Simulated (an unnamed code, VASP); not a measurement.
One calculation of Si5Ru, two programs

The input INCAR:

```
PREC = Accurate ; ENCUT = 520
EDIFF = 1E-6 ; ISMEAR = 0
SIGMA = 0.1 ; LREAL = F
LASPH = T ; NELM = 60
ALGO = Normal ; ISIF = 2
LWAVE = F ; LCHARG = F
GGA = PE ; NBANDS = 26
```

KPOINTS

```
regular mesh
0
Gamma
  12 12 10
```

POSCAR

```
Si5Ru
1.0
    4.7112418701      0.0000000027      0.0000000000
   -2.3556209374      4.0800551415      0.0000000000
    0.0000000000      0.0000000000      4.7296821782
Si Ru
5 1
Direct
    0.3333333333      0.6666666667      0.0000000000
    0.6666666667      0.3333333333      0.0000000000
    0.5000000000      0.0000000000      0.5000000000
    0.5000000000      0.5000000000      0.5000000000
    0.0000000000      0.5000000000      0.5000000000
    0.0000000000      0.0000000000      0.0000000000
```

Input for the unnamed code:

```yaml
crystal:
  lattice:
    - [4.7112418701, 2.7e-09, 0.0]
    - [-2.3556209374, 4.0800551415, 0.0]
    - [0.0, 0.0, 4.7296821782]
  atoms:
    - { symbol: Si, position: [0.3333333333, 0.6666666667, 0.0] }
    - { symbol: Si, position: [0.6666666667, 0.3333333333, 0.0] }
    - { symbol: Si, position: [0.5, 0.0, 0.5] }
    - { symbol: Si, position: [0.5, 0.5, 0.5] }
    - { symbol: Si, position: [0.0, 0.5, 0.5] }
    - { symbol: Ru, position: [0.0, 0.0, 0.0] }
basis:
  ecutwfc: 420
kpoints:
  mp_grid: { grid: [12, 12, 10] }
  band_path:
    path:
      - [[0.0, 0.0, 0.0], [0.5, 0.0, 0.0], [0.33333333, 0.33333333, 0.0], [0.0, 0.0, 0.0], [0.0, 0.0, 0.5], [0.5, 0.0, 0.5], [0.33333333, 0.33333333, 0.5], [0.0, 0.0, 0.5]]
      - [[0.5, 0.0, 0.5], [0.5, 0.0, 0.0]]
      - [[0.33333333, 0.33333333, 0.5], [0.33333333, 0.33333333, 0.0]]
    npoints: 14
hamiltonian:
  xc: pbe
scf:
  occupations: { method: gaussian, width: 0.1 }
  n_extra_bands: 15
output:
  forces: true
  stress: true
  eigenvalues: true
  populations: true
  dos: { projected: true, de: 0.02, nscf_kmesh: { grid: [15, 15, 12] } }
  bader: true
```

Alike in both runs: task single point; functional PBE; k mesh 12 × 12 × 10; occupations gaussian, width 0.1 eV; no spin polarisation.

```csv
,VASP,unnamed code
version,VASP 6.6.1,unnamed code
potentials or method,"VASP PAW PBE potentials, release 64 (Si, Ru_pv)","scalar-relativistic, plane waves, PAW"
plane-wave cutoff (eV),520,420
valence electrons in the cell,34,36
```

The unnamed code gave:

| Property | Result |
| --- | --- |
| gap on the k mesh at the Fermi level (eV) | none |
| pressure (GPa) | 0.0 |

**Question.** Estimate VASP's values.

**Answer.** gap on the k mesh at the Fermi level (eV): none; pressure (GPa): -0.1.

A gap of «none» marks a metal or a gap that the smearing closes. VASP's potentials hold 34 valence electrons a cell and the unnamed code's 36, so a difference there can come from the potentials and not from the codes.

How long it took:

|  | unnamed code | VASP |
| --- | --- | --- |
| wall time | 35 s | not given |
| run on | 1 thread | 1 core |
| processor | AMD EPYC 9R45 (Zen 5) | AMD EPYC 9R45 (Zen 5) |
| launch command | `dft run input.yaml --threads 1 --pin off --max-ram 2560MiB --backend cpu --events-out ev --progress --plain --runs-dir out` | `mpirun -np 1 vasp_std > vasp.out` |

Each time is that of a single run on a host shared with other jobs, which can slow it. A run may also have computed things that aren't shown. The unnamed code was a development build.
